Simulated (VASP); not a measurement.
Runs of VASP 6.6.1 on Hf3N2. The typed cell holds 5 atoms: a = 7.952 Å, b = 7.980 Å, c = 7.866 Å, α = 22.97°, β = 23.00°, γ = 23.16°. 

```tsv
k mesh	gap on the mesh (eV)	pressure (GPa)	largest force (eV/Å)
1 × 1 × 1	-	32.1	6.82
2 × 2 × 2	none	(a)	1.94
6 × 6 × 6	none	1.7	1.59
4 × 4 × 4	none	1.9	1.58
```

Alike in all rows: task single point; level PBEsol; potentials or basis VASP PAW PBE potentials, release 64 (Hf_pv, N); no spin polarisation; cell as given; cutoff (eV) 520; smearing gaussian 0.1 eV.

**Question.** Estimate the missing entries.

**Answer.** (a) 4.2.

Caveats: all runs use coarse meshes; the PAW data sets were made with another functional, which shifts forces and pressure a little; spin-orbit coupling is left out, which moves the levels of the heavy elements.

A k mesh can miss the band edges, and the runs leave out spin-orbit coupling on Hf.

A gap of «none» marks levels without a gap at the run's occupations.

Timing: 4 timed runs behind this (PBEsol single point; inputs of 5 atoms) took 34 s to 16 min of wall time each, on one MPI rank of Intel Xeon Platinum 8488C (Sapphire Rapids). Launch command of the longest: `mpirun -np 1 vasp_std > vasp.out`. The hosts were shared, so the times are rough.
